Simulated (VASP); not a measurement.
Wanted: the native input for a VASP 6.6.1 run.

```yaml
Task: single point
Functional: PBE
Potentials_or_basis: VASP PAW PBE potentials, release 64 (N, Ba_sv, H)
Cutoff: 520 eV
k_mesh: 2 × 4 × 2
Occupations: tetrahedron
Spin: no spin polarisation
Dipole_correction: no
Further_INCAR_settings: ALGO = Normal; EDIFF = 1e-06; NBANDS = 36
```

The structure of Ba2HN lies in POSCAR:

```
Ba2HN
1.0
    6.1774020000      3.5629160000     -0.0174170000
   -2.0669690000      3.5764870000      0.0191580000
    2.0281050000      1.2072610000      6.9778580000
N Ba H
2 4 2
Direct
    0.9537099401      0.5045169452      0.5257672527
    0.4790575384      0.9379740226      0.6000006075
    0.2824475208      0.5102505532      0.7026639132
    0.7303322215      0.9924589134      0.7368682006
    0.2303658243      0.8994794393      0.2799928079
    0.7045544530      0.5970230528      0.3195327932
    0.9592383148     -0.0013358528      0.0758768158
    0.5299330485      0.5046299377      0.0167806716
```

These files were run (other wordings do the same):

INCAR

```
SYSTEM = Ba2HN
ALGO = Normal ; EDIFF = 1E-6
ENCUT = 520 ; GGA = PE
ISIF = 2 ; ISMEAR = -5
LASPH = .TRUE. ; LCHARG = .FALSE.
LREAL = .FALSE. ; LWAVE = .FALSE.
NBANDS = 36 ; NELM = 100
PREC = Accurate ; SIGMA = 0.1
```

KPOINTS

```
k-points
0
G
  2 4 2
  0 0 0
```

Potentials or basis: VASP PAW PBE potentials, release 64 (N, Ba_sv, H).

Launch:

```bash
$ cat potpaw_PBE.64/N/POTCAR potpaw_PBE.64/Ba_sv/POTCAR potpaw_PBE.64/H/POTCAR > POTCAR
$ mpirun -np 1 vasp_std > vasp.out
```

Results of the run:

```yaml
Pressure: 3.4 GPa
Largest_force: 4.406 eV/Å
Band_gap_on_the_k_mesh: 0.73 eV (least direct gap 0.89 eV)
```

Caveat: the k points lie up to 0.46 Å⁻¹ apart; semilocal functionals underestimate gaps, and a narrow one can read as zero; spin-orbit coupling is left out, which moves the levels of the heavy elements; forces of over 1 eV/Å act on the atoms, so gaps and moduli don't describe the material at rest.

Run time: 87 s on 1 thread of Intel(R) Xeon(R) Platinum 8488C (Sapphire Rapids), on a shared host, peak memory 0.33 GiB.
